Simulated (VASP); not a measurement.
GaP:

```
Ga P
1.0
     0.05270    2.72359    2.72359
     2.72359    0.05270    2.72359
     2.72359    2.72359    0.05270
Ga P
1 1
Direct
  0.00137 0.00137 0.00137
  0.24863 0.24863 0.24863
```

This cell differs from its parent crystal: epitaxial 111 strain -2.0%.

Base run:

```yaml
Program: VASP 6.6.1
Functional: r2SCAN
Potentials_or_basis: VASP PAW PBE potentials, release 64 (Ga_d, P)
Cutoff: 520 eV
k_mesh: 8 × 8 × 8
Occupations: gaussian, width 0.01 eV
Spin: no spin polarisation
```

Its results: band gap on the k mesh 1.66 eV (least direct gap 2.45 eV); pressure 3.0 GPa.

Q: The run is repeated on the same cell with these changes: functional from r2SCAN to PBE; k mesh from 8 × 8 × 8 to 4 × 4 × 4. What comes out?

A: Band gap on the k mesh 1.38 eV (least direct gap 1.93 eV); pressure 5.9 GPa.

Several settings changed at once.

Caveats: some runs use coarse meshes; the PAW data sets were made with another functional, which shifts forces and pressure a little (at least some runs).

A k mesh can miss the band edges.

Wall-clock times with 2 atoms in the input: PBE single point, 20 s; r2SCAN single point, 5.3 min. They ran on one MPI rank of Intel Xeon 8259CL. Launch command: `mpirun -np 1 vasp_std > vasp.out`. This isn't a like-for-like benchmark. The hosts were shared with other jobs.
